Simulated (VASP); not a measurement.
Write the native input for VASP 6.6.1 that does the following.

```
Task                   : single point
Functional             : PBEsol
Potentials or basis    : VASP PAW PBE potentials, release 64 (V_sv, O)
Cutoff                 : 600 eV
k mesh                 : 6 × 6 × 9
Occupations            : fermi-dirac, width 0.1 eV
Spin                   : collinear spin, ferromagnetic start
Starting moments       : [1.5, 1.5, 0.0, 0.0, 0.0, 0.0] μB
Dipole correction      : no
Further INCAR settings : ALGO = Normal; EDIFF = 1e-06; NBANDS = 38
```

The structure of VO2 lies in POSCAR:

```
VO2
1.0
    4.6333253216      0.0000000000      0.0000000000
    0.0000000000      4.6333253216      0.0000000000
    0.0000000000      0.0000000000      2.9344393704
V O
2 4
Direct
    0.0000000000      0.0000000000      0.0000000000
    0.5000000000      0.5000000000      0.5000000000
    0.3050000000      0.3050000000      0.0000000000
    0.1950000000      0.8050000000      0.5000000000
    0.6950000000      0.6950000000      0.0000000000
    0.8050000000      0.1950000000      0.5000000000
```

The input as run:

INCAR

```
SYSTEM = VO2
PREC = Accurate
ENCUT = 600
EDIFF = 1E-6
ISMEAR = -1
SIGMA = 0.1
LREAL = .FALSE.
LASPH = .TRUE.
NELM = 200
ALGO = Normal
ISIF = 2
LWAVE = .FALSE.
LCHARG = .FALSE.
ISPIN = 2
MAGMOM = 1.5 1.5 0 0 0 0
LORBIT = 11
LMAXMIX = 4
GGA = PS
NBANDS = 38
GGA_COMPAT = .FALSE.
```

KPOINTS

```
Automatic mesh
0
G
  6 6 9
  0 0 0
```

Potentials or basis: VASP PAW PBE potentials, release 64 (V_sv, O).

Run with:

```sh
$ cat potpaw_PBE.64/V_sv/POTCAR potpaw_PBE.64/O/POTCAR > POTCAR
$ mpirun -np 1 vasp_std > vasp.out
```

Results of the run:

```json
{
 "Pressure": "-17.4 GPa",
 "Largest force": "0.070 eV/Å",
 "Band gap on the k mesh": "zero (filled and empty bands overlap)",
 "Net moment": "1.99 μB per cell",
 "Site moments": "V +1.06; O -0.06 μB",
 "Valence electrons inside the program's atomic spheres": "V 11.41; O 4.99"
}
```

Caveat: the stress differs along the axes, from -22 to -15 GPa; the PAW data sets were made with another functional, which shifts forces and pressure a little; semilocal functionals often make such compounds metallic where correlation or magnetic order opens a gap, which also shifts bond lengths.

Run time: 9.5 min on 1 thread of Oxide Virtual Turin-like Processor (shared host), peak memory 0.32 GiB.
